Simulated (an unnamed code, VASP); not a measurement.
**Pt in VASP and in the unnamed code**

POSCAR

```
Pt
1.0
    0.0000000000      1.9089525000      2.0557950000
    1.9089525000      0.0000000000      2.0557950000
    1.9089525000      1.9089525000      0.0000000000
Pt
1
Direct
    0.0000000000      0.0000000000      0.0000000000
```

File INCAR.step1:

```
SYSTEM = Pt
PREC = Accurate ; ENCUT = 520
ISMEAR = 0 ; SIGMA = 0.15
LREAL = .False. ; LASPH = .True.
NELM = 60 ; NBANDS = 11
GGA = PE ; ALGO = Normal
EDIFF = 1E-4 ; LWAVE = .True.
LCHARG = .False.
```

Contents of INCAR.step2:

```
SYSTEM = Pt
PREC = Accurate ; ENCUT = 520
EDIFF = 1E-6 ; ISMEAR = 0
SIGMA = 0.15 ; LREAL = .False.
LASPH = .True. ; NELM = 60
ALGO = Normal ; ISIF = 2
LWAVE = .False. ; LCHARG = .True.
METAGGA = R2SCAN ; LMIXTAU = .True.
LELF = .True. ; LVHAR = .True.
NBANDS = 11 ; ISTART = 1
```

KPOINTS

```
Automatic mesh
0
Gamma
  20 20 20
  0 0 0
```

Input for the unnamed code:

```yaml
crystal:
  lattice:
    - [0.0, 1.9089525, 2.055795]
    - [1.9089525, 0.0, 2.055795]
    - [1.9089525, 1.9089525, 0.0]
  atoms:
    - { symbol: Pt, position: [0.0, 0.0, 0.0] }
basis:
  ecutwfc: 500
kpoints:
  mp_grid: { grid: [20, 20, 20] }
hamiltonian:
  xc: r2scan
scf:
  occupations: { method: gaussian, width: 0.15 }
output:
  forces: true
  stress: true
  eigenvalues: true
```

Change from the starting cell: strain -0.025 along x and y, +0.050 along z, atoms carried along.

Alike in both runs: task single point; functional r2SCAN; k mesh 20 × 20 × 20; occupations gaussian, width 0.15 eV; no spin polarisation.

|  | VASP | unnamed code |
| --- | --- | --- |
| version | VASP 6.6.1 | unnamed code |
| potentials or method | VASP PAW PBE potentials, release 64 (Pt) | scalar-relativistic, plane waves, PAW |
| plane-wave cutoff (eV) | 520 | 500 |
| valence electrons in the cell | 10 | 18 |

The unnamed code gave:

```
gap on the k mesh at the Fermi level (eV)                     : none
pressure (GPa)                                                : 6.7
traceless stress, the component that is largest in VASP (GPa) : -6.06
```

**Question.** Estimate VASP's values.

**Answer.** gap on the k mesh at the Fermi level (eV): none; pressure (GPa): 7.5; traceless stress, the component that is largest in VASP (GPa): -6.14.

VASP's potentials were made for PBE, not for r2SCAN. A gap of «none» marks a metal or a gap that the smearing closes. With one functional, cell and mesh, what is left measures potentials, basis and numerics. VASP's potentials hold 10 valence electrons a cell and the unnamed code's 18, so a difference there can come from the potentials and not from the codes.

Neither program's run includes spin-orbit coupling.

How long it took:

- unnamed code: 15 s of wall time on 1 thread of an Intel Xeon Platinum 8259CL (Skylake/Cascade Lake), started by `dft run input.yaml --threads 1 --pin off --max-ram 2560MiB --backend cpu --events-out ev --progress --plain --runs-dir out`.

Each time is that of a single run on a host shared with other jobs, which can slow it. A run may also have computed things that aren't shown. The unnamed code was a development build.
